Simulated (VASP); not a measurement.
A run of VASP 6.6.1 is set up as follows.

Contents of INCAR:

```
ALGO = Normal
EDIFF = 1E-7
EDIFFG = -0.002
ENCUT = 500
GGA = PE
GGA_COMPAT = False
IBRION = 2
ISIF = 3
ISMEAR = 0
LASPH = True
LCHARG = False
LREAL = False
LWAVE = False
NELM = 120
NELMIN = 4
NSW = 100
PREC = Accurate
SIGMA = 0.1
```

The input KPOINTS:

```
k-points
0
Gamma
  20 20 20
```

Contents of POSCAR:

```
Cr
1.0
   -1.4244740851      1.4244740851      1.4244740851
    1.4244740851     -1.4244740851      1.4244740851
    1.4244740851      1.4244740851     -1.4244740851
Cr
1
Direct
    0.0000000000      0.0000000000      0.0000000000
```

Potentials or basis: VASP PAW PBE potentials, release 64 (Cr_pv).

Launch:

```sh
$ cat potpaw_PBE.64/Cr_pv/POTCAR > POTCAR
$ mpirun -np 1 vasp_std > vasp.out
```

**Question.** What does it give for the relaxed volume?

**Answer.** 11.52 Å³/atom.

**Question.** Predict the relaxed cell.

**Answer.** a = 2.464 Å, b = 2.464 Å, c = 2.464 Å, α = 109.47°, β = 109.47°, γ = 109.47°.

Final structure:
```xyz
1
Lattice="-1.4227 1.4227 1.4227 1.4227 -1.4227 1.4227 1.4227 1.4227 -1.4227" Properties=species:S:1:pos:R:3 pbc="T T T"
Cr    0.0000    0.0000    0.0000
```

Caveat: the run has no spin polarisation. Spin polarisation is off, so any magnetic state and its effect on volume and gap are missing.

The PBE cell relaxation behind this needed 36 s on one MPI rank of Intel Xeon 8481C. The host was shared with other jobs, which can slow a run.
